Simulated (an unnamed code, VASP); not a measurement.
## SiC in VASP and in the unnamed code

```
Si C
1.0
     0.00000    2.17805    2.12839
     2.17805    0.00000    2.12839
     2.17805    2.17805    0.00000
Si C
1 1
Cartesian
  0.0000 0.0000 0.0000
  1.0890 1.0890 1.0642
```

Change from the starting cell: uniaxial_z strain -2.3%.

Alike in both runs: task single point; functional HSE06; k mesh 8 × 8 × 8; no spin polarisation.

```csv
,VASP,unnamed code
version,VASP 6.6.1,unnamed code
potentials or method,"VASP PAW PBE potentials, release 64 (Si, C)","plane waves, PAW"
plane-wave cutoff (eV),520,420
occupations,"gaussian, width 0.01 eV",fixed
valence electrons in the cell,8,8
```

The unnamed code gave:

- gap on the k mesh at the Fermi level (eV): 1.96
- pressure (GPa): 4.3
- traceless stress, the component that is largest in VASP (GPa): 4.04

Q: Estimate VASP's values.

A: gap on the k mesh at the Fermi level (eV): 1.97; pressure (GPa): 3.9; traceless stress, the component that is largest in VASP (GPa): 4.07.

The unnamed code's warnings: stress exchange threshold loose, stress scf threshold loose.

Time and hardware:

- unnamed code: 21 s of wall time on 4 threads (processor not recorded), started by `dft run input.yaml --threads 4 --pin off --max-ram 3686MiB --backend cpu --events-out ev --progress --plain --runs-dir out`.

Each time is that of a single run on a host shared with other jobs, which can slow it. A time includes anything else that the run computed. The unnamed code was a development build. These times show the scale of the cost.
